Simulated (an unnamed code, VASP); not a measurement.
Te6Mo3H in VASP and in the unnamed code

The input INCAR:

```
SYSTEM = Te6Mo3H
ALGO = Normal
EDIFF = 1E-6
ENCUT = 400
GGA = PS
GGA_COMPAT = .FALSE.
ISIF = 2
ISMEAR = 0
IVDW = 12
LASPH = .TRUE.
LCHARG = .TRUE.
LELF = .TRUE.
LREAL = .FALSE.
LVHAR = .TRUE.
LWAVE = .FALSE.
NBANDS = 50
NELM = 120
PREC = Accurate
SIGMA = 0.05
```

Contents of KPOINTS:

```
k-points
0
G
  9 9 2
  0 0 0
```

File POSCAR:

```
Te6Mo3H
1.0
    3.4334342720      0.0000000000      0.0000000000
   -1.7167171360      2.9734413017      0.0000000000
    0.0000000000      0.0000000000     20.7704294686
Te Mo H
6 3 1
Direct
    0.0000000000      0.0000000000      0.9125759363
    0.3333333333      0.6666666667      0.5917818730
    0.3333333333      0.6666666667      0.2333053354
    0.3333333333      0.6666666667      0.7666946646
    0.3333333333      0.6666666667      0.4082181270
    0.0000000000      0.0000000000      0.0874240637
    0.0000000000      0.0000000000      0.6791511892
    0.0000000000      0.0000000000      0.3208488108
    0.3333333333      0.6666666667      0.0000000000
   -0.3856431633     -0.1928215817      0.8356769680
```

Input for the unnamed code:

```yaml
crystal:
  lattice:
    - [3.433434272, 0.0, 0.0]
    - [-1.716717136, 2.9734413017, 0.0]
    - [0.0, 0.0, 20.7704294686]
  atoms:
    - { symbol: Te, position: [0.0, 0.0, 0.9125759363] }
    - { symbol: Te, position: [0.3333333333, 0.6666666667, 0.591781873] }
    - { symbol: Te, position: [0.3333333333, 0.6666666667, 0.2333053354] }
    - { symbol: Te, position: [0.3333333333, 0.6666666667, 0.7666946646] }
    - { symbol: Te, position: [0.3333333333, 0.6666666667, 0.408218127] }
    - { symbol: Te, position: [0.0, 0.0, 0.0874240637] }
    - { symbol: Mo, position: [0.0, 0.0, 0.6791511892] }
    - { symbol: Mo, position: [0.0, 0.0, 0.3208488108] }
    - { symbol: Mo, position: [0.3333333333, 0.6666666667, 0.0] }
    - { symbol: H, position: [-0.3856431633, -0.1928215817, 0.835676968] }
basis:
  ecutwfc: 420
kpoints:
  mp_grid: { grid: [9, 9, 2] }
hamiltonian:
  xc: pbesol
  pseudopotentials: { kind: paw, paw: { folder: soft_1 } }
  dispersion: d3bj
scf:
  occupations: { method: gaussian, width: 0.05 }
output:
  forces: true
  stress: true
  eigenvalues: true
  write_density: true
  write_potential: true
  elf: true
  volumetric_format: npy
```

Alike in both runs: task single point; functional PBEsol; dispersion D3(BJ); k mesh 9 × 9 × 2; occupations gaussian, width 0.05 eV; no spin polarisation.

|  | VASP | unnamed code |
| --- | --- | --- |
| version | VASP 6.6.1 | unnamed code |
| potentials or method | VASP PAW PBE potentials, release 64 (Te, Mo_sv, H) | scalar-relativistic, plane waves, PAW |
| plane-wave cutoff (eV) | 400 | 420 |
| valence electrons in the cell | 79 | 139 |

```tsv
	VASP	unnamed code	unnamed code less VASP
gap on the k mesh at the Fermi level (eV)	none	none	-
pressure (GPa)	1.9	2.0	+0.07
traceless stress, the component that is largest in VASP (GPa)	2.03	1.98	-0.048
rms of the force components (eV/Å)	0.538	0.519	-0.0185
```

VASP's potentials were made for PBE, not for PBEsol, and the unnamed code warns of the same on its side. Atom by atom the forces differ by 0.022 eV/Å (rms over components). A gap of «none» marks a metal or a gap that the smearing closes. VASP's potentials hold 79 valence electrons a cell and the unnamed code's 139, so a difference there can come from the potentials and not from the codes.

Neither program's run includes spin-orbit coupling.

Cost of the runs:

|  | VASP | unnamed code |
| --- | --- | --- |
| wall time | not given | 11 s |
| run on | 1 core | 4 threads |
| processor | virtual AMD Turin | AMD EPYC 9R45 (Zen 5) |
| launch command | `mpirun -np 1 vasp_std > vasp.out` | `dft run input.yaml --threads 4 --pin off --max-ram 8192MiB --backend cpu --events-out ev --progress --plain --runs-dir out` |

Each time is that of a single run on a shared host, so it is rough. A time includes anything else that the run computed. The unnamed code was a development build.
